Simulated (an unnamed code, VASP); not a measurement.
**WAu2: VASP beside the unnamed code**

Contents of INCAR:

```
PREC = Accurate ; ENCUT = 600
EDIFF = 1E-6 ; ISMEAR = 0
SIGMA = 0.1 ; LREAL = False
LASPH = True ; NELM = 80
ALGO = Normal ; ISIF = 3
LWAVE = False ; LCHARG = False
GGA = PE ; IBRION = 2
NSW = 90 ; EDIFFG = -0.04
```

The input KPOINTS:

```
Automatic mesh
0
Gamma
  6 6 6
```

File POSCAR:

```
WAu2
1.0
    0.0000000000      2.9573912389      2.9573912389
    2.9573912389      0.0000000000      2.9573912389
    2.9573912389      2.9573912389      0.0000000000
W Au
1 2
Direct
    0.0000000000      0.0000000000      0.0000000000
    0.2500000000      0.2500000000      0.2500000000
    0.7500000000      0.7500000000      0.7500000000
```

Input for the unnamed code:

```yaml
crystal:
  lattice:
    - [0.0, 2.9573912389, 2.9573912389]
    - [2.9573912389, 0.0, 2.9573912389]
    - [2.9573912389, 2.9573912389, 0.0]
  atoms:
    - { symbol: W, position: [0.0, 0.0, 0.0] }
    - { symbol: Au, position: [0.25, 0.25, 0.25] }
    - { symbol: Au, position: [0.75, 0.75, 0.75] }
basis:
  ecutwfc: 420
kpoints:
  mp_grid: { grid: [6, 6, 6] }
hamiltonian:
  xc: pbe
scf:
  occupations: { method: gaussian, width: 0.1 }
  lower_state_search: "off"
output:
  forces: true
  stress: true
  eigenvalues: true
relax:
  adjacent_minimum: "off"
  f_tol: 0.04
  max_steps: 70
  cell: { stress_tol: 0.4 }
```

Alike in both runs: task relaxation of cell and atoms; functional PBE; k mesh 6 × 6 × 6; occupations gaussian, width 0.1 eV; no spin polarisation.

```csv
,VASP,unnamed code
version,VASP 6.6.1,unnamed code
potentials or method,"VASP PAW PBE potentials, release 64 (W_sv, Au), cutoff 600 eV","scalar-relativistic, plane waves, PAW"
valence electrons in the cell,36,52
```

|  | VASP | unnamed code | unnamed code less VASP |
| --- | --- | --- | --- |
| gap on the k mesh at the Fermi level, each at its own relaxed structure (eV) | none | none | - |
| relaxed volume (Å³/atom) | 20.31 | 20.31 | +0.008 |
| relaxed cell length with the largest relative difference (Å) | 4.417 | 4.417 | +0.0006 |

A gap of «none» marks a metal or a gap that the smearing closes. VASP's potentials hold 36 valence electrons a cell and the unnamed code's 52, so a difference there can come from the potentials and not from the codes.

Spin-orbit coupling is off throughout. Noted on VASP's run: the volume moved by over 15 %.

Time and hardware:

|  | VASP | unnamed code |
| --- | --- | --- |
| wall time | not given | 7.7 s |
| run on | 1 core | 1 thread |
| processor | Intel Xeon Platinum 8175M (Skylake/Cascade Lake) | Arm Neoverse V2 |
| launch command | `mpirun -np 1 vasp_std > vasp.out` | `dft run input.yaml --threads 1 --pin off --max-ram 2560MiB --backend cpu --events-out ev --progress --plain --runs-dir out` |

Each time is that of a single run on a host shared with other jobs, which can slow it. The unnamed code's time covers its whole relaxation, of 5 steps. The unnamed code was a development build. These times show the scale of the cost.
